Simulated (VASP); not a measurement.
# AlCo (P4/mmm) in VASP: single point with PBEsol

Aim: the single point of AlCo with PBEsol.

All numbers are computed with VASP 6.6.1; they aren't measurements. Logs are shortened: lines on timing, memory, paths and dates and some standing lists are left out, and cuts for length are marked.

## 1. The cell of the first run

It takes space group P4/mmm (No. 123, tetragonal). The conventional cell has a = 2.902 Å, b = 2.902 Å, c = 2.670 Å, α = 90.00°, β = 90.00°, γ = 90.00°. Within 3.2 Å of Al (site symmetry 4/mmm) lie 8 Co at 2.45 Å and 6 Al at 2.67 to 2.90 Å. Co (site symmetry 4/mmm) has 8 Al at 2.45 Å and 6 Co at 2.67 to 2.90 Å within 3.2 Å.

## 2. Single point, PBEsol

Input file INCAR:

```
PREC = Accurate
ENCUT = 520
EDIFF = 1E-6
ISMEAR = 0
SIGMA = 0.15
LREAL = False
LASPH = True
NELM = 80
ALGO = Fast
ISIF = 2
LWAVE = False
LCHARG = False
GGA = PS
NBANDS = 13
```

Input file KPOINTS:

```
regular mesh
0
Gamma
  24 24 24
```

Input file POSCAR:

```
AlCo
1.0
    2.9021365037      0.0000000000      0.0000000000
    0.0000000000      2.9021365037      0.0000000000
    0.0000000000      0.0000000000      2.6699655834
Al Co
1 1
Direct
    0.0000000000      0.0000000000      0.0000000000
    0.5000000000      0.5000000000      0.5000000000
```

Potentials or basis: VASP PAW PBE potentials, release 64 (Al, Co).

Launch:

```console
> cat potpaw_PBE.64/Al/POTCAR potpaw_PBE.64/Co/POTCAR > POTCAR
> mpirun -np 1 vasp_std > vasp.out
```

OUTCAR:

```text
PREC = Accurate
   ENCUT = 520
   EDIFF = 1E-6
   ISMEAR = 0
   LREAL = False
   LASPH = True
   NELM = 80
   ISIF = 2
   GGA = PS

 ion  position               nearest neighbor table
   1  0.000  0.000  0.000-   2 2.45   2 2.45   2 2.45   2 2.45   2 2.45   2 2.45   2 2.45   2 2.45

   2  0.500  0.500  0.500-   1 2.45   1 2.45   1 2.45   1 2.45   1 2.45   1 2.45   1 2.45   1 2.45

  LATTYP: Found a simple tetragonal cell.
 ALAT       =     2.9021365037
 C/A-ratio  =     0.9200000000

  Lattice vectors:

 A1 = (   2.9021365037,   0.0000000000,   0.0000000000)
 A2 = (   0.0000000000,   2.9021365037,   0.0000000000)
 A3 = (   0.0000000000,   0.0000000000,   2.6699655834)

Analysis of symmetry for initial positions (statically):
=====================================================================
 Subroutine PRICEL returns:
 Original cell was already a primitive cell.

 Routine SETGRP: Setting up the symmetry group for a
 simple tetragonal supercell.

 Subroutine GETGRP returns: Found 16 space group operations
 (whereof 16 operations were pure point group operations)
 out of a pool of 16 trial point group operations.

The static configuration has the point symmetry D_4h.

Analysis of symmetry for dynamics (positions and initial velocities):
=====================================================================
 Subroutine PRICEL returns:
 Original cell was already a primitive cell.

 Routine SETGRP: Setting up the symmetry group for a
 simple tetragonal supercell.

 Subroutine GETGRP returns: Found 16 space group operations
 (whereof 16 operations were pure point group operations)
 out of a pool of 16 trial point group operations.

The dynamic configuration has the point symmetry D_4h.

 Subroutine INISYM returns: Found 16 space group operations
 (whereof 16 operations are pure point group operations),
 and found     1 'primitive' translations

----------------------------------------------------------------------------------------

                                     Primitive cell

  volume of cell :      22.4875

  direct lattice vectors                    reciprocal lattice vectors
     2.902136504  0.000000000  0.000000000     0.344573730  0.000000000  0.000000000
     0.000000000  2.902136504  0.000000000     0.000000000  0.344573730  0.000000000
     0.000000000  0.000000000  2.669965583     0.000000000  0.000000000  0.374536663

  length of vectors
     2.902136504  2.902136504  2.669965583     0.344573730  0.344573730  0.374536663

  position of ions in fractional coordinates (direct lattice)
     0.000000000  0.000000000  0.000000000
     0.500000000  0.500000000  0.500000000

  ion indices of the primitive-cell ions
   primitive index   ion index
                 1           1
                 2           2

----------------------------------------------------------------------------------------

 KPOINTS: regular mesh

Automatic generation of k-mesh.
 Grid dimensions read from file:
 generate k-points for:   24   24   24

 Generating k-lattice:

  Cartesian coordinates                     Fractional coordinates (reciprocal lattice)
     0.014357239  0.000000000  0.000000000     0.041666667  0.000000000  0.000000000
     0.000000000  0.014357239  0.000000000     0.000000000  0.041666667  0.000000000
     0.000000000  0.000000000  0.015605694     0.000000000  0.000000000  0.041666667

  Length of vectors
     0.014357239  0.014357239  0.015605694

  Shift w.r.t. Gamma in fractional coordinates (k-lattice)
     0.000000000  0.000000000  0.000000000

 Subroutine IBZKPT returns following result:
 ===========================================

 Found   1183 irreducible k-points:

 Following reciprocal coordinates:
            Coordinates               Weight
  0.000000  0.000000  0.000000      1.000000
  0.041667  0.000000  0.000000      4.000000
  0.083333  0.000000  0.000000      4.000000
  0.125000  0.000000  0.000000      4.000000
  0.166667  0.000000  0.000000      4.000000
  0.208333  0.000000  0.000000      4.000000
[... 16 lines left out ...]
  0.416667  0.041667  0.000000      8.000000
  0.458333  0.041667  0.000000      8.000000
 [... further k-points ...]
   k-points           NKPTS =   1183   k-points in BZ     NKDIM =   1183   number of bands    NBANDS=     13
   number of dos      NEDOS =    301   number of ions     NIONS =      2
   total plane-waves  NPLWV =  11520
   dimension x,y,z NGX =    24 NGY =   24 NGZ =   20
   dimension x,y,z NGXF=    48 NGYF=   48 NGZF=   40
   ions per type =               1   1
   NGX,Y,Z   is equivalent  to a cutoff of  13.75, 13.75, 12.45 a.u.
   NGXF,Y,Z  is equivalent  to a cutoff of  27.50, 27.50, 24.91 a.u.
 SYSTEM =  unknown system
   PREC   = accura    normal or accurate (medium, high low for compatibility)
   ISTART =      0    job   : 0-new  1-cont  2-samecut
   ICHARG =      2    charge: 1-file 2-atom 10-const
   ISPIN  =      1    spin polarized calculation?
   LNONCOLLINEAR =      F non collinear calculations
   LSORBIT =      F    spin-orbit coupling
   LASPH  =      T    aspherical Exc in radial PAW
   ENCUT  =  520.0 eV  38.22 Ry    6.18 a.u.   5.40  5.40  4.96*2*pi/ulx,y,z
   NELM   =     80;   NELMIN=  2; NELMDL= -5     # of ELM steps
   EDIFF  = 0.1E-05   stopping-criterion for ELM
   LREAL  =      F    real-space projection
   EDIFFG = 0.1E-04   stopping-criterion for IOM
   NSW    =      0    number of steps for IOM
   IBRION =     -1    ionic relax: 0-MD 1-quasi-New 2-CG
   NFREE  =      0    steps in history (QN), initial steepest desc. (CG)
   ISIF   =      2    stress and relaxation
   ISYM   =      2    0-nonsym 1-usesym 2-fastsym
   POTIM  = 0.5000    time-step for ionic-motion
   TEBEG  =    0.0;   TEEND  =   0.0 temperature during run
   PSTRESS=    0.0 pullay stress
   NELECT =      12.0000    total number of electrons
   NUPDOWN=      -1.0000    fix difference up-down
   EMIN   =  10.00;   EMAX   =-10.00  energy-range for DOS
   EFERMI =   0.00;   METHOD = LEGACY
   ISMEAR =     0;   SIGMA  =   0.15  broadening in eV -4-tet -1-fermi 0-gaus
   EFERMI_NEDOS =   21; number of points for ismear=-14 and -15
   IALGO  =     68    algorithm
   IMIX   =      4    mixing-type and parameters
     AMIX     =   0.40;   BMIX     =  1.00
     AMIX_MAG =   1.60;   BMIX_MAG =  1.00
  volume/ion in A,a.u.               =      11.24        75.88
  Fermi-wavevector in a.u.,A,eV,Ry     =   1.327868  2.509306 23.990236  1.763233
  Thomas-Fermi vector in A             =   2.457148
   LORBIT       =      0    0 simple, 1 ext, 2 COOP (PROOUT), +10 PAW based schemes
   GGA     = PS    functional components
   LHFCALC =     F    Hartree Fock is set to
   AEXX    =    0.0000 exact exchange contribution
   IVDW    =     0    specifies the selected vdW correction
   LEPSILON=     F    determine dielectric tensor
   LRPA    =     F    only Hartree local field effects (RPA)
 non-spin polarized calculation
 RMM-DIIS sequential band-by-band and
 Gauss-broadening in eV      SIGMA  =   0.15
  energy-cutoff  :      520.00
  volume of cell :       22.49
 maximum number of plane-waves:       630
 NGX is ok and might be reduce to    24
   NGX = 11   NGY = 11   NGZ =  9

 number of electron      12.0000003 magnetization

 Free energy of the ion-electron system (eV)
  ---------------------------------------------------
  ext. energy  EPLUGINS =         0.00000000
  ---------------------------------------------------
  free energy    TOTEN  =       -13.01622001 eV

  energy without entropy =      -13.00304096  energy(sigma->0) =      -13.00963048

 E-fermi :  10.7404     XC(G=0): -12.5259

 val. band max:       10.7396836968   @ k =   0.5000   0.3750   0.2500
 cond. band min:      10.7405630064   @ k =   0.4583   0.0000   0.4167
 fundamental gap:      0.0008793096
 Fermi energy:        10.7403827134

 k-point     1 :       0.0000    0.0000    0.0000
  band No.  band energies     occupation
      1      -0.4348      2.00000
      2       7.6528      2.00000
      3       7.7981      2.00000
      4       9.7767      2.00000
      5      10.1485      2.00000
      6      10.1485      2.00000
      7      15.9336      0.00000
      8      15.9336      0.00000
      9      19.1407      0.00000
     10      19.3974      0.00000
     11      19.7270      0.00000
     12      26.8382      0.00000
     13      31.5348      0.00000

 k-point     2 :       0.0417    0.0000    0.0000
  band No.  band energies     occupation
      1      -0.4030      2.00000
      2       7.6508      2.00000
      3       7.8022      2.00000
      4       9.7569      2.00000
      5      10.1361      2.00000
      6      10.1500      2.00000
      7      15.6329      0.00000
      8      15.9819      0.00000
      9      19.1811      0.00000
     10      19.5227      0.00000
     11      19.9061      0.00000
     12      26.9062      0.00000
     13      31.0485      0.00000

 k-point     3 :       0.0833    0.0000    0.0000
  band No.  band energies     occupation
      1      -0.3075      2.00000
      2       7.6388      2.00000
      3       7.8168      2.00000
      4       9.7000      2.00000
      5      10.1001      2.00000
      6      10.1545      2.00000
      7      14.9420      0.00000
      8      16.1242      0.00000
      9      19.3011      0.00000
     10      19.5596      0.00000
     11      20.5670      0.00000
     12      27.1157      0.00000
     13      30.1192      0.00000

 k-point     4 :       0.1250    0.0000    0.0000
  band No.  band energies     occupation
      1      -0.1492      2.00000
      2       7.6005      2.00000
      3       7.8469      2.00000
      4       9.6128      2.00000
      5      10.0438      2.00000
      6      10.1615      2.00000
      7      14.1264      0.00000
      8      16.3539      0.00000
      9      19.4975      0.00000
     10      19.5393      0.00000
     11      21.4032      0.00000
     12      27.4816      0.00000
     13      29.1100      0.00000

 k-point     5 :       0.1667    0.0000    0.0000
  band No.  band energies     occupation
      1       0.0713      2.00000
      2       7.5153      2.00000
      3       7.8933      2.00000
      4       9.5046      2.00000
      5       9.9723      2.00000
      6      10.1708      2.00000
      7      13.3163      0.00000
      8      16.6619      0.00000
      9      19.5000      0.00000
     10      19.7655      0.00000
     11      22.2368      0.00000
     12      28.0170      0.00000
     13      28.1014      0.00000
[... 257 lines left out ...]
 k-point    22 :       0.3750    0.0417    0.0000
  band No.  band energies     occupation
      1       2.0666      2.00000
      2       5.7184      2.00000
      3       8.2130      2.00000
      4       8.9491      2.00000
      5       9.5912      2.00000
      6      10.2136      2.00000
      7      10.9713      0.02950
      8      18.3344      0.00000
      9      19.7702      0.00000
     10      22.0167      0.00000
     11      23.3636      0.00000
     12      25.3471      0.00000
     13      26.2244      0.00000

 k-point    23 :       0.4167    0.0417    0.0000
  band No.  band energies     occupation
      1       2.6088      2.00000
      2       5.1063      2.00000
      3       8.2596      2.00000
      4       8.8887      2.00000
      5       9.5445      2.00000
      6      10.2209      2.00000
      7      10.8491      0.30536
      8      18.6538      0.00000
      9      19.9146      0.00000
     10      22.5923      0.00000
     11      22.6847      0.00000
     12      25.4564      0.00000
     13      25.7906      0.00000

 k-point    24 :       0.4583    0.0417    0.0000
  band No.  band energies     occupation
      1       3.1827      2.00000
      2       4.4804      2.00000
      3       8.2896      2.00000
      4       8.8511      2.00000
      5       9.5155      2.00000
      6      10.2255      2.00000
      7      10.7878      0.65478
      8      18.8318      0.00000
      9      20.1499      0.00000
     10      22.1398      0.00000
     11      23.1801      0.00000
     12      24.7538      0.00000
     13      26.1854      0.00000

 [... further k-points ...]
[... 5 lines left out ...]
  --------------------------------------------------------------------------------------
  -------------------------------------------------------------------------------------
  Total       -0.7736136     -0.7736136      1.8869844      0.0000000     -0.0000000      0.0000000
  in kB      -55.1179896    -55.1179896    134.4428030      0.0000000     -0.0000000      0.0000000
  external PRESSURE =       8.0689413 kB  Pullay stress =       0.0000000 kB

 VOLUME and BASIS-vectors are now :
 -----------------------------------------------------------------------------
  energy-cutoff  :      520.00
  volume of cell :       22.49
      direct lattice vectors                 reciprocal lattice vectors
     2.902136504  0.000000000  0.000000000     0.344573730  0.000000000  0.000000000
     0.000000000  2.902136504  0.000000000     0.000000000  0.344573730  0.000000000
     0.000000000  0.000000000  2.669965583     0.000000000  0.000000000  0.374536663

 POSITION                                       TOTAL-FORCE (eV/Angst)
 -----------------------------------------------------------------------------------
      0.00000      0.00000      0.00000         0.000000      0.000000      0.000000
      1.45107      1.45107      1.33498         0.000000      0.000000      0.000000
 -----------------------------------------------------------------------------------
    total drift:                                0.000000     -0.000000     -0.000000

  FREE ENERGIE OF THE ION-ELECTRON SYSTEM (eV)
  ---------------------------------------------------
  free  energy   TOTEN  =       -13.0162200090 eV

  energy  without entropy=      -13.0030409566  energy(sigma->0) =      -13.00963048
```

Run time: 3.1 min. Hardware: 1 thread of AMD EPYC 9R45 (Zen 5), shared host; peak memory 0.42 GiB.

What came out:

| Item | Value |
| --- | --- |
| Free energy | -13.0162 eV |
| Pressure | 0.8 GPa |
| Band gap on the k mesh | zero (bands 6 and 7 overlap by 2.73 eV) |

Caveat: the stress differs along the axes, from -6 to 13 GPa; the PAW data sets were made with another functional, which shifts forces and pressure a little; the run has no spin polarisation. Spin polarisation is off, so any magnetic state and its effect on volume and gap are missing.
